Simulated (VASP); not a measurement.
# PbS (Fm-3m) in VASP: notebook

The runs below take PbS through single point, with PBE+D3(BJ).

Program: VASP 6.6.1. These are calculated values, not measurements. Logs are shortened: lines on timing, memory, paths and dates and some standing lists are left out, and cuts for length are marked.

## 1. The cell of the first run

It takes space group Fm-3m (No. 225, cubic). Conventional cell: a = 5.934 Å, b = 5.934 Å, c = 5.934 Å, α = 90.00°, β = 90.00°, γ = 90.00°. Within 3.9 Å of Pb (site symmetry m-3m) lie 6 S at 2.97 Å. Within 3.9 Å of S (site symmetry m-3m) lie 6 Pb at 2.97 Å.

## 2. Single point, PBE+D3(BJ) (26.12 Å³/atom)

INCAR reads:

```
  PREC = Accurate
  ENCUT = 500
  EDIFF = 1E-6
  ISMEAR = 0
  SIGMA = 0.05
  LREAL = False
  LASPH = True
  NELM = 120
  ALGO = Normal
  ISIF = 2
  LWAVE = False
  LCHARG = False
  GGA = PE
  IVDW = 12
  NBANDS = 17
  GGA_COMPAT = False
```

KPOINTS reads:

```
Automatic mesh
0
Gamma
  10 10 10
```

POSCAR reads:

```
PbS
1.0
    0.0000000000      2.9671273296      2.9671273296
    2.9671273296      0.0000000000      2.9671273296
    2.9671273296      2.9671273296      0.0000000000
Pb S
1 1
Direct
    0.0000000000      0.0000000000      0.0000000000
    0.5000000000      0.5000000000      0.5000000000
```

Potentials or basis: VASP PAW PBE potentials, release 64 (Pb_d, S).

On the command line:

```bash
$ cat potpaw_PBE.64/Pb_d/POTCAR potpaw_PBE.64/S/POTCAR > POTCAR
$ mpirun -np 1 vasp_std > vasp.out
```

OUTCAR:

```text
PREC = Accurate
   ENCUT = 500
   EDIFF = 1E-6
   ISMEAR = 0
   LREAL = False
   LASPH = True
   NELM = 120
   ISIF = 2
   GGA = PE
   IVDW = 12
 IVDW          = 12

 ion  position               nearest neighbor table
   1  0.000  0.000  0.000-   2 2.97   2 2.97   2 2.97   2 2.97   2 2.97   2 2.97
   2  0.500  0.500  0.500-   1 2.97   1 2.97   1 2.97   1 2.97   1 2.97   1 2.97

  LATTYP: Found a face centered cubic cell.
 ALAT       =     5.9342546592

  Lattice vectors:

 A1 = (   0.0000000000,   2.9671273296,   2.9671273296)
 A2 = (   2.9671273296,   0.0000000000,   2.9671273296)
 A3 = (   2.9671273296,   2.9671273296,   0.0000000000)

Analysis of symmetry for initial positions (statically):
=====================================================================
 Subroutine PRICEL returns:
 Original cell was already a primitive cell.

 Routine SETGRP: Setting up the symmetry group for a
 face centered cubic supercell.

 Subroutine GETGRP returns: Found 48 space group operations
 (whereof 48 operations were pure point group operations)
 out of a pool of 48 trial point group operations.

The static configuration has the point symmetry O_h .

Analysis of symmetry for dynamics (positions and initial velocities):
=====================================================================
 Subroutine PRICEL returns:
 Original cell was already a primitive cell.

 Routine SETGRP: Setting up the symmetry group for a
 face centered cubic supercell.

 Subroutine GETGRP returns: Found 48 space group operations
 (whereof 48 operations were pure point group operations)
 out of a pool of 48 trial point group operations.

The dynamic configuration has the point symmetry O_h .

 Subroutine INISYM returns: Found 48 space group operations
 (whereof 48 operations are pure point group operations),
 and found     1 'primitive' translations

----------------------------------------------------------------------------------------

                                     Primitive cell

  volume of cell :      52.2443

  direct lattice vectors                    reciprocal lattice vectors
     0.000000000  2.967127330  2.967127330    -0.168513159  0.168513159  0.168513159
     2.967127330  0.000000000  2.967127330     0.168513159 -0.168513159  0.168513159
     2.967127330  2.967127330  0.000000000     0.168513159  0.168513159 -0.168513159

  length of vectors
     4.196151711  4.196151711  4.196151711     0.291873353  0.291873353  0.291873353

  position of ions in fractional coordinates (direct lattice)
     0.000000000  0.000000000  0.000000000
     0.500000000  0.500000000  0.500000000

  ion indices of the primitive-cell ions
   primitive index   ion index
                 1           1
                 2           2

----------------------------------------------------------------------------------------

 KPOINTS: Automatic mesh

Automatic generation of k-mesh.
 Grid dimensions read from file:
 generate k-points for:   10   10   10

 Generating k-lattice:

  Cartesian coordinates                     Fractional coordinates (reciprocal lattice)
    -0.016851316  0.016851316  0.016851316     0.100000000  0.000000000  0.000000000
     0.016851316 -0.016851316  0.016851316     0.000000000  0.100000000  0.000000000
     0.016851316  0.016851316 -0.016851316     0.000000000  0.000000000  0.100000000

  Length of vectors
     0.029187335  0.029187335  0.029187335

  Shift w.r.t. Gamma in fractional coordinates (k-lattice)
     0.000000000  0.000000000  0.000000000

 Subroutine IBZKPT returns following result:
 ===========================================

 Found     47 irreducible k-points:

 Following reciprocal coordinates:
            Coordinates               Weight
  0.000000  0.000000  0.000000      1.000000
  0.100000  0.000000  0.000000      8.000000
  0.200000  0.000000  0.000000      8.000000
  0.300000  0.000000  0.000000      8.000000
  0.400000  0.000000  0.000000      8.000000
  0.500000  0.000000  0.000000      4.000000
[... 16 lines left out ...]
  0.300000  0.300000  0.000000      6.000000
  0.400000  0.300000  0.000000     24.000000
 [... further k-points ...]
   k-points           NKPTS =     47   k-points in BZ     NKDIM =     47   number of bands    NBANDS=     17
   number of dos      NEDOS =    301   number of ions     NIONS =      2
   total plane-waves  NPLWV =  32768
   dimension x,y,z NGX =    32 NGY =   32 NGZ =   32
   dimension x,y,z NGXF=    64 NGYF=   64 NGZF=   64
   ions per type =               1   1
   NGX,Y,Z   is equivalent  to a cutoff of  12.68, 12.68, 12.68 a.u.
   NGXF,Y,Z  is equivalent  to a cutoff of  25.36, 25.36, 25.36 a.u.
 SYSTEM =  unknown system
   PREC   = accura    normal or accurate (medium, high low for compatibility)
   ISTART =      0    job   : 0-new  1-cont  2-samecut
   ICHARG =      2    charge: 1-file 2-atom 10-const
   ISPIN  =      1    spin polarized calculation?
   LNONCOLLINEAR =      F non collinear calculations
   LSORBIT =      F    spin-orbit coupling
   LASPH  =      T    aspherical Exc in radial PAW
   ENCUT  =  500.0 eV  36.75 Ry    6.06 a.u.   7.65  7.65  7.65*2*pi/ulx,y,z
   NELM   =    120;   NELMIN=  2; NELMDL= -5     # of ELM steps
   EDIFF  = 0.1E-05   stopping-criterion for ELM
   LREAL  =      F    real-space projection
   EDIFFG = 0.1E-04   stopping-criterion for IOM
   NSW    =      0    number of steps for IOM
   IBRION =     -1    ionic relax: 0-MD 1-quasi-New 2-CG
   NFREE  =      0    steps in history (QN), initial steepest desc. (CG)
   ISIF   =      2    stress and relaxation
   ISYM   =      2    0-nonsym 1-usesym 2-fastsym
   POTIM  = 0.5000    time-step for ionic-motion
   TEBEG  =    0.0;   TEEND  =   0.0 temperature during run
   PSTRESS=    0.0 pullay stress
   NELECT =      20.0000    total number of electrons
   NUPDOWN=      -1.0000    fix difference up-down
   EMIN   =  10.00;   EMAX   =-10.00  energy-range for DOS
   EFERMI =   0.00;   METHOD = LEGACY
   ISMEAR =     0;   SIGMA  =   0.05  broadening in eV -4-tet -1-fermi 0-gaus
   EFERMI_NEDOS =   21; number of points for ismear=-14 and -15
   IALGO  =     38    algorithm
   IMIX   =      4    mixing-type and parameters
     AMIX     =   0.40;   BMIX     =  1.00
     AMIX_MAG =   1.60;   BMIX_MAG =  1.00
  volume/ion in A,a.u.               =      26.12       176.28
  Fermi-wavevector in a.u.,A,eV,Ry     =   1.188699  2.246316 19.225112  1.413006
  Thomas-Fermi vector in A             =   2.324823
   LORBIT       =      0    0 simple, 1 ext, 2 COOP (PROOUT), +10 PAW based schemes
   GGA     = PE    functional components
   LHFCALC =     F    Hartree Fock is set to
   AEXX    =    0.0000 exact exchange contribution
   IVDW    =    12    specifies the selected vdW correction
   LEPSILON=     F    determine dielectric tensor
   LRPA    =     F    only Hartree local field effects (RPA)
 non-spin polarized calculation
 Gauss-broadening in eV      SIGMA  =   0.05
  energy-cutoff  :      500.00
  volume of cell :       52.24
 maximum number of plane-waves:      1363
   NGX = 15   NGY = 15   NGZ = 15

 number of electron      19.9999998 magnetization

 Free energy of the ion-electron system (eV)
  ---------------------------------------------------
  ext. energy  EPLUGINS =         0.00000000
  ---------------------------------------------------
  free energy    TOTEN  =        -8.75652240 eV

  energy without entropy =       -8.75652240  energy(sigma->0) =       -8.75652240

 E-fermi :   5.9886     XC(G=0):  -9.6756

 val. band max:        5.8036840690   @ k =   0.5000   0.0000   0.0000
 cond. band min:       6.1725714676   @ k =   0.5000   0.0000   0.0000
 fundamental gap:      0.3688873985
 Fermi energy:         5.9885724058

 k-point     1 :       0.0000    0.0000    0.0000
  band No.  band energies     occupation
      1     -11.0179      2.00000
      2     -11.0179      2.00000
      3     -11.0179      2.00000
      4     -11.0013      2.00000
      5     -11.0013      2.00000
      6      -7.7801      2.00000
[... 9 lines left out ...]
     16      12.5384      0.00000
     17      14.4668      0.00000

 k-point     2 :       0.1000    0.0000    0.0000
  band No.  band energies     occupation
      1     -11.0174      2.00000
      2     -11.0155      2.00000
      3     -11.0155      2.00000
      4     -11.0022      2.00000
      5     -11.0022      2.00000
      6      -7.6945      2.00000
[... 9 lines left out ...]
     16      12.7905      0.00000
     17      15.3037      0.00000

 k-point     3 :       0.2000    0.0000    0.0000
  band No.  band energies     occupation
      1     -11.0171      2.00000
      2     -11.0171      2.00000
      3     -11.0163      2.00000
      4     -10.9969      2.00000
      5     -10.9969      2.00000
      6      -7.4494      2.00000
[... 9 lines left out ...]
     16      13.3667      0.00000
     17      16.8732      0.00000

 k-point     4 :       0.3000    0.0000    0.0000
  band No.  band energies     occupation
      1     -11.0251      2.00000
      2     -11.0251      2.00000
      3     -11.0153      2.00000
      4     -10.9842      2.00000
      5     -10.9842      2.00000
      6      -7.0874      2.00000
[... 9 lines left out ...]
     16      14.2136      0.00000
     17      18.1781      0.00000
[... 343 lines left out ...]
      1     -11.0317      2.00000
      2     -11.0188      2.00000
      3     -11.0113      2.00000
      4     -10.9955      2.00000
      5     -10.9834      2.00000
      6      -6.9558      2.00000
[... 9 lines left out ...]
     16      15.6921      0.00000
     17      16.0679      0.00000

 k-point    23 :       0.3000    0.3000    0.0000
  band No.  band energies     occupation
      1     -11.0855      2.00000
      2     -11.0344      2.00000
      3     -10.9845      2.00000
      4     -10.9789      2.00000
      5     -10.9789      2.00000
      6      -6.8246      2.00000
[... 9 lines left out ...]
     16      16.3893      0.00000
     17      16.6839      0.00000

 k-point    24 :       0.4000    0.3000    0.0000
  band No.  band energies     occupation
      1     -11.1059      2.00000
      2     -11.0344      2.00000
      3     -10.9874      2.00000
      4     -10.9724      2.00000
      5     -10.9676      2.00000
      6      -6.5337      2.00000
[... 9 lines left out ...]
     16      16.8358      0.00000
     17      17.4249      0.00000

 [... further k-points ...]

------------------------ aborting loop because EDIFF is reached ----------------------------------------

 Edisp (eV)   -0.69341

 E8    (eV) :    -0.3122

  FORCE on cell =-STRESS in cart. coord.  units (eV):
  Direction    XX          YY          ZZ          XY          YZ          ZX
  --------------------------------------------------------------------------------------
  -------------------------------------------------------------------------------------
  Total      -0.02718    -0.02718    -0.02718     0.00000    -0.00000    -0.00000
  in kB      -0.83363    -0.83363    -0.83363     0.00000    -0.00000    -0.00000
  external pressure =       -0.83 kB  Pullay stress =        0.00 kB

 VOLUME and BASIS-vectors are now :
 -----------------------------------------------------------------------------
  energy-cutoff  :      500.00
  volume of cell :       52.24
      direct lattice vectors                 reciprocal lattice vectors
     0.000000000  2.967127330  2.967127330    -0.168513159  0.168513159  0.168513159
     2.967127330  0.000000000  2.967127330     0.168513159 -0.168513159  0.168513159
     2.967127330  2.967127330  0.000000000     0.168513159  0.168513159 -0.168513159

 POSITION                                       TOTAL-FORCE (eV/Angst)
 -----------------------------------------------------------------------------------
      0.00000      0.00000      0.00000         0.000000      0.000000      0.000000
      2.96713      2.96713      2.96713        -0.000000     -0.000000     -0.000000
 -----------------------------------------------------------------------------------
    total drift:                                0.000000     -0.000000     -0.000000

  FREE ENERGIE OF THE ION-ELECTRON SYSTEM (eV)
  ---------------------------------------------------
  free  energy   TOTEN  =        -9.4499365044 eV

  energy  without entropy=       -9.4499365041  energy(sigma->0) =       -9.44993650
```

It took 20 s on 1 thread of Intel Xeon (Emerald Rapids), shared host; peak memory 0.2 GiB.

Results:

```
Free energy                : -9.4499 eV
Pressure                   : -0.1 GPa
Band gap on the k mesh     : 0.37 eV
Dispersion energy per atom : -0.347 eV
```

Caveat: spin-orbit coupling is left out, which moves the levels of the heavy elements. A k mesh can miss the band edges.

## 3. Single point, PBE+D3(BJ)

INCAR reads:

```
SYSTEM = PbS
PREC = Accurate
ENCUT = 500
EDIFF = 1E-6
ISMEAR = 0
SIGMA = 0.05
LREAL = .False.
LASPH = .True.
NELM = 120
ALGO = Normal
ISIF = 2
LWAVE = .False.
LCHARG = .False.
GGA = PE
IVDW = 12
NBANDS = 17
GGA_COMPAT = .False.
```

KPOINTS reads:

```
regular mesh
0
Gamma
  10 10 10
  0 0 0
```

POSCAR reads:

```
PbS
1.0
    0.0000000000      2.9657500000      2.9657500000
    2.9657500000      0.0000000000      2.9657500000
    2.9657500000      2.9657500000      0.0000000000
Pb S
1 1
Direct
    0.0000000000      0.0000000000      0.0000000000
    0.5000000000      0.5000000000      0.5000000000
```

Potentials or basis: VASP PAW PBE potentials, release 64 (Pb_d, S).

On the command line:

```bash
$ cat potpaw_PBE.64/Pb_d/POTCAR potpaw_PBE.64/S/POTCAR > POTCAR
$ mpirun -np 1 vasp_std > vasp.out
```

OUTCAR:

```text
SYSTEM = PbS
   PREC = Accurate
   ENCUT = 500
   EDIFF = 1E-6
   ISMEAR = 0
   LREAL = .False.
   LASPH = .True.
   NELM = 120
   ISIF = 2
   GGA = PE
   IVDW = 12
 IVDW          = 12

 ion  position               nearest neighbor table
   1  0.000  0.000  0.000-   2 2.97   2 2.97   2 2.97   2 2.97   2 2.97   2 2.97
   2  0.500  0.500  0.500-   1 2.97   1 2.97   1 2.97   1 2.97   1 2.97   1 2.97

  LATTYP: Found a face centered cubic cell.
 ALAT       =     5.9315000000

  Lattice vectors:

 A1 = (   0.0000000000,   2.9657500000,   2.9657500000)
 A2 = (   2.9657500000,   0.0000000000,   2.9657500000)
 A3 = (   2.9657500000,   2.9657500000,   0.0000000000)

Analysis of symmetry for initial positions (statically):
=====================================================================
 Subroutine PRICEL returns:
 Original cell was already a primitive cell.

 Routine SETGRP: Setting up the symmetry group for a
 face centered cubic supercell.

 Subroutine GETGRP returns: Found 48 space group operations
 (whereof 48 operations were pure point group operations)
 out of a pool of 48 trial point group operations.

The static configuration has the point symmetry O_h .

Analysis of symmetry for dynamics (positions and initial velocities):
=====================================================================
 Subroutine PRICEL returns:
 Original cell was already a primitive cell.

 Routine SETGRP: Setting up the symmetry group for a
 face centered cubic supercell.

 Subroutine GETGRP returns: Found 48 space group operations
 (whereof 48 operations were pure point group operations)
 out of a pool of 48 trial point group operations.

The dynamic configuration has the point symmetry O_h .

 Subroutine INISYM returns: Found 48 space group operations
 (whereof 48 operations are pure point group operations),
 and found     1 'primitive' translations

----------------------------------------------------------------------------------------

[... 111 lines left out ...]
     AMIX     =   0.40;   BMIX     =  1.00
     AMIX_MAG =   1.60;   BMIX_MAG =  1.00
  volume/ion in A,a.u.               =      26.09       176.04
  Fermi-wavevector in a.u.,A,eV,Ry     =   1.189251  2.247359 19.242973  1.414319
  Thomas-Fermi vector in A             =   2.325363
   LORBIT       =      0    0 simple, 1 ext, 2 COOP (PROOUT), +10 PAW based schemes
   GGA     = PE    functional components
   LHFCALC =     F    Hartree Fock is set to
   AEXX    =    0.0000 exact exchange contribution
   IVDW    =    12    specifies the selected vdW correction
   LEPSILON=     F    determine dielectric tensor
   LRPA    =     F    only Hartree local field effects (RPA)
 non-spin polarized calculation
 Gauss-broadening in eV      SIGMA  =   0.05
  energy-cutoff  :      500.00
  volume of cell :       52.17
 maximum number of plane-waves:      1363
   NGX = 15   NGY = 15   NGZ = 15

 number of electron      19.9999998 magnetization

 Free energy of the ion-electron system (eV)
  ---------------------------------------------------
  ext. energy  EPLUGINS =         0.00000000
  ---------------------------------------------------
  free energy    TOTEN  =        -8.75551057 eV

  energy without entropy =       -8.75551057  energy(sigma->0) =       -8.75551057

 E-fermi :   6.0052     XC(G=0):  -9.6821

 val. band max:        5.8236076276   @ k =   0.5000   0.0000   0.0000
 cond. band min:       6.1873690232   @ k =   0.5000   0.0000   0.0000
 fundamental gap:      0.3637613956
 Fermi energy:         6.0052010953

 k-point     1 :       0.0000    0.0000    0.0000
  band No.  band energies     occupation
      1     -11.0018      2.00000
      2     -11.0018      2.00000
      3     -11.0018      2.00000
      4     -10.9853      2.00000
      5     -10.9853      2.00000
      6      -7.7743      2.00000
[... 457 lines left out ...]
      4     -10.9561      2.00000
      5     -10.9513      2.00000
      6      -6.5240      2.00000
[... 9 lines left out ...]
     16      16.8578      0.00000
     17      17.5016      0.00000

 [... further k-points ...]

------------------------ aborting loop because EDIFF is reached ----------------------------------------

 Edisp (eV)   -0.69439

 E8    (eV) :    -0.3127

  FORCE on cell =-STRESS in cart. coord.  units (eV):
  Direction    XX          YY          ZZ          XY          YZ          ZX
  --------------------------------------------------------------------------------------
  -------------------------------------------------------------------------------------
  Total      -0.00094    -0.00094    -0.00094     0.00000     0.00000    -0.00000
  in kB      -0.02885    -0.02885    -0.02885     0.00000     0.00000    -0.00000
  external pressure =       -0.03 kB  Pullay stress =        0.00 kB

 VOLUME and BASIS-vectors are now :
 -----------------------------------------------------------------------------
  energy-cutoff  :      500.00
  volume of cell :       52.17
      direct lattice vectors                 reciprocal lattice vectors
     0.000000000  2.965750000  2.965750000    -0.168591419  0.168591419  0.168591419
     2.965750000  0.000000000  2.965750000     0.168591419 -0.168591419  0.168591419
     2.965750000  2.965750000  0.000000000     0.168591419  0.168591419 -0.168591419

 POSITION                                       TOTAL-FORCE (eV/Angst)
 -----------------------------------------------------------------------------------
      0.00000      0.00000      0.00000        -0.000000      0.000000      0.000000
      2.96575      2.96575      2.96575         0.000000     -0.000000     -0.000000
 -----------------------------------------------------------------------------------
    total drift:                                0.000000     -0.000000     -0.000000

  FREE ENERGIE OF THE ION-ELECTRON SYSTEM (eV)
  ---------------------------------------------------
  free  energy   TOTEN  =        -9.4499015726 eV

  energy  without entropy=       -9.4499015722  energy(sigma->0) =       -9.44990157
```

stdout:

```text
POSCAR found type information on POSCAR PbS
 POSCAR found :  2 types and       2 ions
 scaLAPACK will be used
 LDA part: xc-table for (Slater+PW92), standard interpolation
 POSCAR, INCAR and KPOINTS ok, starting setup
 FFT: planning ... GRIDC
 FFT: planning ... GRID_SOFT
 FFT: planning ... GRID
 WAVECAR not read
 entering main loop
```

Wall time 54 s (1 thread of Intel Xeon 8481C, shared host); peak memory 0.2 GiB.

What came out:

```
Free energy                : -9.4499 eV
Pressure                   : 0.0 GPa
Band gap on the k mesh     : 0.36 eV
Dispersion energy per atom : -0.347 eV
```

Caveat: spin-orbit coupling is left out, which moves the levels of the heavy elements.
